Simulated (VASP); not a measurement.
# GeSe in VASP: a series of runs

GeSe is run at these levels: PBE; tasks: single point.

All numbers are computed with VASP 6.6.1; they aren't measurements. Logs are shortened: lines on timing, memory, paths and dates and some standing lists are left out, and cuts for length are marked.

## (1) The cell of the first run

The cell holds a slab with vacuum, 4 atoms: a = 4.822 Å, b = 3.767 Å, c = 28.590 Å, α = 90.00°, β = 90.00°, γ = 90.00°.

## (2) Single point, PBE (uniaxial x strain +2.0%)

Contents of INCAR:

```
SYSTEM = GeSe
PREC = Accurate ; ENCUT = 410
EDIFF = 1E-6 ; ISMEAR = -1
SIGMA = 0.02 ; LREAL = .False.
LASPH = .True. ; NELM = 120
ALGO = Normal ; ISIF = 2
LWAVE = .False. ; LCHARG = .True.
LDIPOL = .True. ; IDIPOL = 3
DIPOL = 0.5 0.5 0.332 ; GGA = PE
LELF = .True. ; LVHAR = .True.
LVACPOTAV = .True. ; NBANDS = 28
GGA_COMPAT = .False. ; NELMDL = -8
```

Contents of KPOINTS:

```
regular mesh
0
Gamma
  6 8 1
  0 0 0
```

Contents of POSCAR:

```
GeSe
1.0
    4.8215358542      0.0000000000      0.0000000000
    0.0000000000      3.7666806708      0.0000000000
    0.0000000000      0.0000000000     28.5898018004
Ge Se
2 2
Direct
    0.1210802916      0.0000000000      0.3779929727
    0.6210802916      0.5000000000      0.2865796652
    0.4789197084      0.5000000000      0.3718701004
   -0.0210802916      0.0000000000      0.2927025375
```

Potentials or basis: VASP PAW PBE potentials, release 64 (Ge_d, Se).

Launch:

```bash
cat potpaw_PBE.64/Ge_d/POTCAR potpaw_PBE.64/Se/POTCAR > POTCAR
mpirun -np 1 vasp_std > vasp.out
```

OUTCAR:

```text
SYSTEM = GeSe
   PREC = Accurate
   ENCUT = 410
   EDIFF = 1E-6
   ISMEAR = -1
   LREAL = .False.
   LASPH = .True.
   NELM = 120
   ISIF = 2
   GGA = PE
   NELMDL = -8

 ion  position               nearest neighbor table
   1  0.121  0.000  0.378-   4 2.53   3 2.56   3 2.56
   2  0.621  0.500  0.287-   3 2.53   4 2.56   4 2.56
   3  0.479  0.500  0.372-   2 2.53   1 2.56   1 2.56
   4  0.979  0.000  0.293-   1 2.53   2 2.56   2 2.56

  LATTYP: Found a simple orthorhombic cell.
 ALAT       =     3.7666806708
 B/A-ratio  =     1.2800490075
 C/A-ratio  =     7.5901846477

  Lattice vectors:

 A1 = (   0.0000000000,  -3.7666806708,   0.0000000000)
 A2 = (   4.8215358542,   0.0000000000,   0.0000000000)
 A3 = (   0.0000000000,   0.0000000000,  28.5898018004)

Analysis of symmetry for initial positions (statically):
=====================================================================
 Subroutine PRICEL returns:
 Original cell was already a primitive cell.

 Routine SETGRP: Setting up the symmetry group for a
 simple orthorhombic supercell.

 Subroutine GETGRP returns: Found  4 space group operations
 (whereof  2 operations were pure point group operations)
 out of a pool of  8 trial point group operations.

The static configuration has the point symmetry C_1h.
 The point group associated with its full space group is C_2v.

Analysis of symmetry for dynamics (positions and initial velocities):
=====================================================================
 Subroutine PRICEL returns:
 Original cell was already a primitive cell.

 Routine SETGRP: Setting up the symmetry group for a
 simple orthorhombic supercell.

 Subroutine GETGRP returns: Found  4 space group operations
 (whereof  2 operations were pure point group operations)
 out of a pool of  8 trial point group operations.

The dynamic configuration has the point symmetry C_1h.
 The point group associated with its full space group is C_2v.

 Subroutine INISYM returns: Found  4 space group operations
 (whereof  2 operations are pure point group operations),
 and found     1 'primitive' translations

----------------------------------------------------------------------------------------

                                     Primitive cell

  volume of cell :     519.2247

  direct lattice vectors                    reciprocal lattice vectors
     4.821535854  0.000000000  0.000000000     0.207402792  0.000000000  0.000000000
[... 89 lines left out ...]
   IBRION =     -1    ionic relax: 0-MD 1-quasi-New 2-CG
   NFREE  =      0    steps in history (QN), initial steepest desc. (CG)
   ISIF   =      2    stress and relaxation
   ISYM   =      2    0-nonsym 1-usesym 2-fastsym
   POTIM  = 0.5000    time-step for ionic-motion
   TEBEG  =    0.0;   TEEND  =   0.0 temperature during run
   PSTRESS=    0.0 pullay stress
   NELECT =      40.0000    total number of electrons
   NUPDOWN=      -1.0000    fix difference up-down
   EMIN   =  10.00;   EMAX   =-10.00  energy-range for DOS
   EFERMI =   0.00;   METHOD = LEGACY
   ISMEAR =    -1;   SIGMA  =   0.02  broadening in eV -4-tet -1-fermi 0-gaus
   EFERMI_NEDOS =   21; number of points for ismear=-14 and -15
   IALGO  =     38    algorithm
   IMIX   =      4    mixing-type and parameters
     AMIX     =   0.40;   BMIX     =  1.00
     AMIX_MAG =   1.60;   BMIX_MAG =  1.00
  volume/ion in A,a.u.               =     129.81       875.98
  Fermi-wavevector in a.u.,A,eV,Ry     =   0.696589  1.316362  6.602033  0.485236
  Thomas-Fermi vector in A             =   1.779681
   LORBIT       =      0    0 simple, 1 ext, 2 COOP (PROOUT), +10 PAW based schemes
   GGA     = PE    functional components
   LHFCALC =     F    Hartree Fock is set to
   AEXX    =    0.0000 exact exchange contribution
   IVDW    =     0    specifies the selected vdW correction
   LEPSILON=     F    determine dielectric tensor
   LRPA    =     F    only Hartree local field effects (RPA)
 non-spin polarized calculation
  energy-cutoff  :      410.00
  volume of cell :      519.22
 maximum number of plane-waves:      9830
 NGX is ok and might be reduce to    32
   NGX = 15   NGY = 13   NGZ = 95

 dipolmoment           0.000000      0.000000     -0.000090 electrons x Angstroem

 number of electron      39.9999998 magnetization

 dipolmoment           0.000000      0.000000      0.000009 electrons x Angstroem

 Free energy of the ion-electron system (eV)
  ---------------------------------------------------
  ext. energy  EPLUGINS =         0.00000000
  ---------------------------------------------------
  free energy    TOTEN  =       -16.77445421 eV

  energy without entropy =      -16.77445421  energy(sigma->0) =      -16.77445421

 E-fermi :  -2.9127     XC(G=0):  -2.2316

 val. band max:       -3.4080725651   @ k =   0.0000   0.0000   0.0000
 cond. band min:      -1.7836267907   @ k =   0.0000   0.3750   0.0000
 fundamental gap:      1.6244457744
 Fermi energy:        -2.9127091726

 k-point     1 :       0.0000    0.0000    0.0000
  band No.  band energies     occupation
      1     -27.5683      2.00000
      2     -27.5647      2.00000
      3     -27.5635      2.00000
      4     -27.5625      2.00000
      5     -27.5292      2.00000
      6     -27.5227      2.00000
[... 609 lines left out ...]
     27       3.3413      0.00000
     28       3.3413      0.00000

------------------------ aborting loop because EDIFF is reached ----------------------------------------

  FORCE on cell =-STRESS in cart. coord.  units (eV):
  Direction    XX          YY          ZZ          XY          YZ          ZX
  --------------------------------------------------------------------------------------
  -------------------------------------------------------------------------------------
  Total        0.4887566      0.6547989      0.8500014      0.0000000      0.0000000      0.0000000
  in kB        1.5081617      2.0205201      2.6228585      0.0000000      0.0000000      0.0000000
  external PRESSURE =       2.0505134 kB  Pullay stress =       0.0000000 kB

 VOLUME and BASIS-vectors are now :
 -----------------------------------------------------------------------------
  energy-cutoff  :      410.00
  volume of cell :      519.22
      direct lattice vectors                 reciprocal lattice vectors
     4.821535854  0.000000000  0.000000000     0.207402792  0.000000000  0.000000000
     0.000000000  3.766680671  0.000000000     0.000000000  0.265485739  0.000000000
     0.000000000  0.000000000 28.589801800     0.000000000  0.000000000  0.034977507

 POSITION                                       TOTAL-FORCE (eV/Angst)
 -----------------------------------------------------------------------------------
      0.58379      0.00000     10.80674        -0.191202      0.000000      0.194298
      2.99456      1.88334      8.19326        -0.191202      0.000000     -0.194298
      2.30913      1.88334     10.63169         0.191202      0.000000      0.205455
      4.71990      0.00000      8.36831         0.191202      0.000000     -0.205455
 -----------------------------------------------------------------------------------
    total drift:                                0.000061      0.000000     -0.000018

  FREE ENERGIE OF THE ION-ELECTRON SYSTEM (eV)
  ---------------------------------------------------
  free  energy   TOTEN  =       -16.7744542068 eV

  energy  without entropy=      -16.7744542068  energy(sigma->0) =      -16.77445421

 vacuum level on the upper side and lower side of the slab         1.596         1.596
```

It took 10 min on 1 thread of Intel Xeon 8259CL, shared host; peak memory 0.53 GiB.

Results:

- Free energy: -16.7745 eV
- Largest force: 0.281 eV/Å
- Band gap on the k mesh: 1.62 eV (least direct gap 1.71 eV)

Forces in eV/Å, atoms in the order of the input:
```
Ge  -0.191  0.000  0.194
Ge  -0.191  0.000 -0.194
Se   0.191  0.000  0.205
Se   0.191  0.000 -0.205
```

Levels at points of the mesh, in eV from the valence-band top:
```csv
k point,band 16,band 17,band 18,band 19,band 20,band 21,band 22,band 23,band 24,band 25
"(0.00, 0.00, 0.00)",-3.17,-2.40,-1.24,-1.12,0.00,1.71,2.78,3.16,4.00,4.52
"(0.50, 0.00, 0.00)",-2.29,-1.64,-1.64,-0.41,-0.41,2.06,2.06,3.53,3.53,3.79
"(0.00, 0.50, 0.00)",-3.13,-2.05,-2.05,-1.09,-1.09,1.73,1.73,2.69,2.69,3.79
"(0.50, 0.50, 0.00)",-3.88,-3.34,-3.34,-0.96,-0.96,3.24,3.24,4.40,4.40,5.97
```

Caveat: the cell differs from its parent crystal (uniaxial x strain +2.0%).

## (3) Single point, PBE (uniaxial x strain +3.0%)

Contents of INCAR:

```
SYSTEM = GeSe
PREC = Accurate
ENCUT = 410
EDIFF = 1E-6
ISMEAR = -1
SIGMA = 0.02
LREAL = .FALSE.
LASPH = .TRUE.
NELM = 120
ALGO = Normal
ISIF = 2
LWAVE = .FALSE.
LCHARG = .FALSE.
LDIPOL = .TRUE.
IDIPOL = 3
DIPOL = 0.5 0.5 0.332
GGA = PE
NBANDS = 28
GGA_COMPAT = .FALSE.
NELMDL = -8
```

Contents of KPOINTS:

```
regular mesh
0
G
  6 8 1
  0 0 0
```

Contents of POSCAR:

```
GeSe
1.0
    4.8688058136      0.0000000000      0.0000000000
    0.0000000000      3.7666806708      0.0000000000
    0.0000000000      0.0000000000     28.5898018004
Ge Se
2 2
Direct
    0.1229150988      0.0000000000      0.3780567175
    0.6229150988      0.5000000000      0.2865159204
    0.4770849012      0.5000000000      0.3715984285
   -0.0229150988      0.0000000000      0.2929742094
```

Potentials or basis: VASP PAW PBE potentials, release 64 (Ge_d, Se).

Launch:

```bash
cat potpaw_PBE.64/Ge_d/POTCAR potpaw_PBE.64/Se/POTCAR > POTCAR
mpirun -np 1 vasp_std > vasp.out
```

Run time: 9.6 min. Hardware: 1 thread of Intel Xeon 8259CL, shared host; peak memory 0.54 GiB.

The run converged. Its results:

```yaml
Free_energy: -16.7708 eV
Largest_force: 0.274 eV/Å
Band_gap_on_the_k_mesh: 1.64 eV (least direct gap 1.72 eV)
```

Forces on the atoms (eV/Å):
```
Ge  -0.186  0.000  0.196
Ge  -0.186  0.000 -0.196
Se   0.186  0.000  0.201
Se   0.186  0.000 -0.201
```

Levels at points of the mesh, in eV from the valence-band top:
| k point | band 17 | band 18 | band 19 | band 20 | band 21 | band 22 | band 23 | band 24 |
| --- | --- | --- | --- | --- | --- | --- | --- | --- |
| (0.00, 0.00, 0.00) | -2.38 | -1.20 | -1.11 | 0.00 | 1.72 | 2.75 | 3.10 | 3.96 |
| (0.50, 0.00, 0.00) | -1.64 | -1.64 | -0.46 | -0.46 | 2.05 | 2.05 | 3.55 | 3.55 |
| (0.00, 0.50, 0.00) | -2.06 | -2.06 | -1.11 | -1.11 | 1.73 | 1.73 | 2.73 | 2.73 |
| (0.50, 0.50, 0.00) | -3.33 | -3.33 | -0.93 | -0.93 | 3.20 | 3.20 | 4.31 | 4.31 |

Caveat: the cell differs from its parent crystal (uniaxial x strain +3.0%).

## (4) Single point, PBE (uniaxial x strain +4.0%)

Contents of INCAR:

```
PREC = Accurate ; ENCUT = 410
EDIFF = 1E-6 ; ISMEAR = -1
SIGMA = 0.02 ; LREAL = False
LASPH = True ; NELM = 120
ALGO = Normal ; ISIF = 2
LWAVE = False ; LCHARG = True
LDIPOL = True ; IDIPOL = 3
DIPOL = 0.5 0.5 0.332 ; GGA = PE
LELF = True ; LVHAR = True
LVACPOTAV = True ; NBANDS = 28
GGA_COMPAT = False ; NELMDL = -8
```

Contents of KPOINTS:

```
regular mesh
0
Gamma
  6 8 1
```

Contents of POSCAR:

```
GeSe
1.0
    4.9160757729      0.0000000000      0.0000000000
    0.0000000000      3.7666806708      0.0000000000
    0.0000000000      0.0000000000     28.5898018004
Ge Se
2 2
Direct
    0.1247185667      0.0000000000      0.3781085634
    0.6247185667      0.5000000000      0.2864640745
    0.4752814333      0.5000000000      0.3713333666
   -0.0247185667      0.0000000000      0.2932392713
```

Potentials or basis: VASP PAW PBE potentials, release 64 (Ge_d, Se).

Launch:

```bash
cat potpaw_PBE.64/Ge_d/POTCAR potpaw_PBE.64/Se/POTCAR > POTCAR
mpirun -np 1 vasp_std > vasp.out
```

OUTCAR:

```text
PREC = Accurate
   ENCUT = 410
   EDIFF = 1E-6
   ISMEAR = -1
   LREAL = False
   LASPH = True
   NELM = 120
   ISIF = 2
   GGA = PE
   NELMDL = -8

 ion  position               nearest neighbor table
   1  0.125  0.000  0.378-   4 2.54   3 2.56   3 2.56
   2  0.625  0.500  0.286-   3 2.54   4 2.56   4 2.56
   3  0.475  0.500  0.371-   2 2.54   1 2.56   1 2.56
   4  0.975  0.000  0.293-   1 2.54   2 2.56   2 2.56

  LATTYP: Found a simple orthorhombic cell.
 ALAT       =     3.7666806708
 B/A-ratio  =     1.3051480076
 C/A-ratio  =     7.5901846477

  Lattice vectors:

 A1 = (   0.0000000000,  -3.7666806708,   0.0000000000)
 A2 = (   4.9160757729,   0.0000000000,   0.0000000000)
 A3 = (   0.0000000000,   0.0000000000,  28.5898018004)

Analysis of symmetry for initial positions (statically):
=====================================================================
 Subroutine PRICEL returns:
 Original cell was already a primitive cell.

 Routine SETGRP: Setting up the symmetry group for a
 simple orthorhombic supercell.
[... 170 lines left out ...]

 E-fermi :  -2.9591     XC(G=0):  -2.2085

 val. band max:       -3.4552229623   @ k =   0.0000   0.0000   0.0000
 cond. band min:      -1.7917626824   @ k =   0.0000   0.3750   0.0000
 fundamental gap:      1.6634602799
 Fermi energy:        -2.9591436628

 k-point     1 :       0.0000    0.0000    0.0000
  band No.  band energies     occupation
      1     -27.6235      2.00000
      2     -27.6201      2.00000
      3     -27.6190      2.00000
      4     -27.6181      2.00000
      5     -27.5840      2.00000
      6     -27.5777      2.00000
[... 609 lines left out ...]
     27       3.3215      0.00000
     28       3.3215      0.00000

------------------------ aborting loop because EDIFF is reached ----------------------------------------

  FORCE on cell =-STRESS in cart. coord.  units (eV):
  Direction    XX          YY          ZZ          XY          YZ          ZX
  --------------------------------------------------------------------------------------
  -------------------------------------------------------------------------------------
  Total        0.2790698      0.3604207      0.8333150      0.0000000      0.0000000      0.0000000
  in kB        0.8445684      1.0907666      2.5219196      0.0000000      0.0000000      0.0000000
  external PRESSURE =       1.4857515 kB  Pullay stress =       0.0000000 kB

 VOLUME and BASIS-vectors are now :
 -----------------------------------------------------------------------------
  energy-cutoff  :      410.00
  volume of cell :      529.41
      direct lattice vectors                 reciprocal lattice vectors
     4.916075773  0.000000000  0.000000000     0.203414277  0.000000000  0.000000000
     0.000000000  3.766680671  0.000000000     0.000000000  0.265485739  0.000000000
     0.000000000  0.000000000 28.589801800     0.000000000  0.000000000  0.034977507

 POSITION                                       TOTAL-FORCE (eV/Angst)
 -----------------------------------------------------------------------------------
      0.61313      0.00000     10.81005        -0.180538      0.000000      0.196553
      3.07116      1.88334      8.18995        -0.180538      0.000000     -0.196553
      2.33652      1.88334     10.61635         0.180538      0.000000      0.197200
      4.79456      0.00000      8.38365         0.180538      0.000000     -0.197200
 -----------------------------------------------------------------------------------
    total drift:                               -0.000626      0.000000     -0.000128

  FREE ENERGIE OF THE ION-ELECTRON SYSTEM (eV)
  ---------------------------------------------------
  free  energy   TOTEN  =       -16.7662246500 eV

  energy  without entropy=      -16.7662246500  energy(sigma->0) =      -16.76622465

 vacuum level on the upper side and lower side of the slab         1.569         1.569
```

stdout:

```text
POSCAR found type information on POSCAR GeSe
 POSCAR found :  2 types and       4 ions
 scaLAPACK will be used
 LDA part: xc-table for (Slater+PW92), standard interpolation
 POSCAR, INCAR and KPOINTS ok, starting setup
 FFT: planning ... GRIDC
 FFT: planning ... GRID_SOFT
 FFT: planning ... GRID
 WAVECAR not read
 entering main loop
 -----------------------------------------------------------------------------
|                                                                             |
|           W    W    AA    RRRRR   N    N  II  N    N   GGGG   !!!           |
|           W    W   A  A   R    R  NN   N  II  NN   N  G    G  !!!           |
|           W    W  A    A  R    R  N N  N  II  N N  N  G       !!!           |
|           W WW W  AAAAAA  RRRRR   N  N N  II  N  N N  G  GGG   !            |
|           WW  WW  A    A  R   R   N   NN  II  N   NN  G    G                |
|           W    W  A    A  R    R  N    N  II  N    N   GGGG   !!!           |
|                                                                             |
|     Did not find any points to average over, which means that no vacuum     |
|     field-free region was found. Please increase the size of  your cell     |
|     in the dimension of the dipole correction to obtain accurate            |
|     workfunction values.                                                    |
|                                                                             |
 -----------------------------------------------------------------------------
```

Run time: 10 min. Hardware: 1 thread of Intel Xeon 8259CL, shared host; peak memory 0.54 GiB.

Results:

* Free energy: -16.7662 eV
* Largest force: 0.267 eV/Å
* Band gap on the k mesh: 1.66 eV (least direct gap 1.74 eV)

Forces on the atoms (eV/Å):
```
Ge  -0.181  0.000  0.197
Ge  -0.181  0.000 -0.197
Se   0.181  0.000  0.197
Se   0.181  0.000 -0.197
```

Levels at points of the mesh, in eV from the valence-band top:
```
           k point  band 16  band 17  band 18  band 19  band 20  band 21  band 22  band 23  band 24  band 25
(0.00, 0.00, 0.00)    -3.11    -2.36    -1.16    -1.11     0.00     1.74     2.73     3.05     3.92     4.53
(0.50, 0.00, 0.00)    -2.26    -1.64    -1.64    -0.51    -0.51     2.04     2.04     3.56     3.56     3.86
(0.00, 0.50, 0.00)    -3.21    -2.06    -2.06    -1.12    -1.12     1.73     1.73     2.76     2.76     3.85
(0.50, 0.50, 0.00)    -3.77    -3.32    -3.32    -0.89    -0.89     3.17     3.17     4.24     4.24     5.86
```

Caveat: the cell differs from its parent crystal (uniaxial x strain +4.0%).

## (5) The runs side by side

```csv
cell,gap on the mesh (eV),largest force (eV/Å)
"a = 4.822, b = 3.767, c = 28.590 Å, 4 atoms, uniaxial x strain +2.0%",1.62,0.28
"a = 4.869, b = 3.767, c = 28.590 Å, 4 atoms, uniaxial x strain +3.0%",1.64,0.27
"a = 4.916, b = 3.767, c = 28.590 Å, 4 atoms, uniaxial x strain +4.0%",1.66,0.27
```

Alike in all rows: task single point; level PBE; potentials or basis VASP PAW PBE potentials, release 64 (Ge_d, Se); no spin polarisation; k mesh 6 × 8 × 1; cutoff (eV) 410; smearing fermi-dirac 0.02 eV.

Total energies depend on the potentials used, so only differences within one code and one set of settings carry meaning.
